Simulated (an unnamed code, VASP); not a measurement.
# Two plane-wave programs on Ga7As

```
Ga As
1.0
     4.41772    0.00000    0.00000
     0.00000    4.41772    0.00000
     0.00000    0.00000    7.91018
Ga As
7 1
Direct
  0.00000 0.00000 0.50000
  0.50000 0.50000 0.50000
  0.00000 0.50000 0.24781
  0.50000 0.00000 0.24781
  0.50000 0.50000 0.00000
  0.00000 0.50000 0.75219
  0.50000 0.00000 0.75219
  0.00000 0.00000 0.00000
```

Alike in both runs: functional PBE; k mesh 8 × 8 × 4; occupations gaussian, width 0.1 eV; no spin polarisation.

The unnamed code relaxed the structure, and its values are those at the end. VASP's run is a single point on that final structure, the one shown.

|  | VASP | unnamed code |
| --- | --- | --- |
| version | VASP 6.6.1 | unnamed code |
| potentials or method | VASP PAW PBE potentials, release 64 (Ga_d, As) | scalar-relativistic, plane waves, PAW |
| plane-wave cutoff (eV) | 500 | 420 |
| valence electrons in the cell | 96 | 106 |

|  | VASP | unnamed code | unnamed code less VASP |
| --- | --- | --- | --- |
| gap on the k mesh at the Fermi level (eV) | none | none | - |
| pressure (GPa) | 0.1 | 0.0 | -0.07 |

A gap of «none» marks a metal or a gap that the smearing closes. VASP's potentials hold 96 valence electrons a cell and the unnamed code's 106, so a difference there can come from the potentials and not from the codes.

Run times:

|  | unnamed code | VASP |
| --- | --- | --- |
| wall time | 24 s | not given |
| run on | 4 threads | 1 core |
| processor | Intel Xeon Platinum 8375C (Ice Lake) | virtual AMD Turin |
| launch command | `dft run input.yaml --threads 4 --pin off --max-ram 10240MiB --backend cpu --events-out ev --progress --plain --runs-dir out` | `mpirun -np 1 vasp_std > vasp.out` |

Each run was timed once on a host shared with other jobs, which can slow it. The unnamed code's time covers its whole relaxation, of 2 steps. The unnamed code was a development build. These times show the scale of the cost.
